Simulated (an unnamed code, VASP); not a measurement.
One calculation of LiAl5, two programs

```xyz
6
Lattice="3.2261 0.0000 0.0000 0.0000 3.2261 0.0000 0.0000 0.0000 9.6784" Properties=species:S:1:pos:R:3 pbc="T T T"
Li    0.0000    0.0000    0.0000
Al    1.6131    1.6131    8.0653
Al    0.0000    0.0000    6.4523
Al    1.6131    1.6131    4.8392
Al    0.0000    0.0000    3.2261
Al    1.6131    1.6131    1.6131
```

Alike in both runs: task relaxation of cell and atoms; functional PBE; k mesh 12 × 12 × 4; occupations gaussian, width 0.1 eV; no spin polarisation.

```csv
,VASP,unnamed code
version,VASP 6.6.1,unnamed code
potentials or method,"VASP PAW PBE potentials, release 64 (Li_sv, Al)","scalar-relativistic, plane waves, PAW"
plane-wave cutoff (eV),600,420
valence electrons in the cell,18,18
```

```csv
,VASP,unnamed code,unnamed code less VASP
"gap on the k mesh at the Fermi level, each at its own relaxed structure (eV)",none,none,-
relaxed volume (Å³/atom),16.59,16.64,+0.046
relaxed length of the cell vector where the two differ most in proportion (Å),12.089,12.140,+0.0512
```

A gap of «none» marks a metal or a gap that the smearing closes.

Noted on VASP's run: the cutoff is under 1.25 times that of the potentials, so the pressure is a little rough.

Run times:

- unnamed code: 210 s of wall time on 1 thread of an Arm Neoverse V1, started by `dft run input.yaml --threads 1 --pin off --max-ram 2048MiB --backend cpu --events-out ev --progress --plain --runs-dir out`.

Each time is that of a single run on a shared host, so it is rough. The unnamed code's time covers its whole relaxation, of 18 steps. The unnamed code was a development build.
